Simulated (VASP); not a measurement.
## BeTe: elastic constants with PBEsol

Crystal: BeTe.

```
Be Te
1.0
     0.00000    2.68512    2.68512
     2.68512    0.00000    2.68512
     2.68512    2.68512    0.00000
Be Te
1 1
Direct
  0.00000 0.00000 0.00000
  0.75000 0.75000 0.75000
```

- Program: VASP 6.6.1
- Task: elastic constants
- Functional: PBEsol
- Potentials or basis: VASP PAW PBE potentials, release 64 (Be, Te)
- Cutoff: 600 eV
- k mesh: 8 × 8 × 8
- Occupations: gaussian, width 0.01 eV
- Spin: no spin polarisation
- Dipole correction: no
- Ions in elastic constants: relaxed
- Further INCAR settings: ALGO = Normal; EDIFF = 1e-08; IBRION = 6; POTIM = 0.015; NSW = 1; ISIF = 3

```json
{
  "Elastic constants C11, C12, C44": "142, 78, 60 GPa",
  "Voigt bulk modulus": "99 GPa",
  "Highest phonon frequency at Γ, LO-TO splitting left out": "560 cm⁻¹"
}
```

Phonon frequencies in cm⁻¹ (negative: imaginary):
```csv
q point,frequencies
"(0.000, 0.000, 0.000)",0 0 0 560 560 560
```

Elastic tensor in Voigt notation (GPa, in the Cartesian axes of the cell as first typed):
```
142  78  78   0   0   0
 78 142  78   0   0   0
 78  78 142   0   0   0
  0   0   0  60   0   0
  0   0   0   0  60   0
  0   0   0   0   0  60
```

Clamped-ion elastic tensor (GPa):
```
142  78  78   0   0   0
 78 142  78   0   0   0
 78  78 142   0   0   0
  0   0   0  96   0   0
  0   0   0   0  96   0
  0   0   0   0   0  96
```

Run time: 6.9 min on 1 thread of Intel Xeon 6975P-C, with other jobs on the host, peak memory 0.27 GiB.

On the elastic constants: the cell is under a pressure of 10.4 GPa, the mean of the first three numbers on the first "in kB" line of OUTCAR. With IBRION = 6, VASP's tables follow a convention in which the nine constants of the upper-left block (C11, C12, …, C33) lack the cell's pressure, while stability, moduli and sound speeds follow from the slopes of stress against strain, which include it. So 10.4 GPa was added to those nine, and the others, such as C44, are unchanged. That makes C11 142 GPa in place of 131, and the Voigt bulk modulus 99 GPa in place of 89.

Caveat: the cell is under stress, which shifts elastic constants; the PAW data sets were made with another functional, which shifts forces and pressure a little.
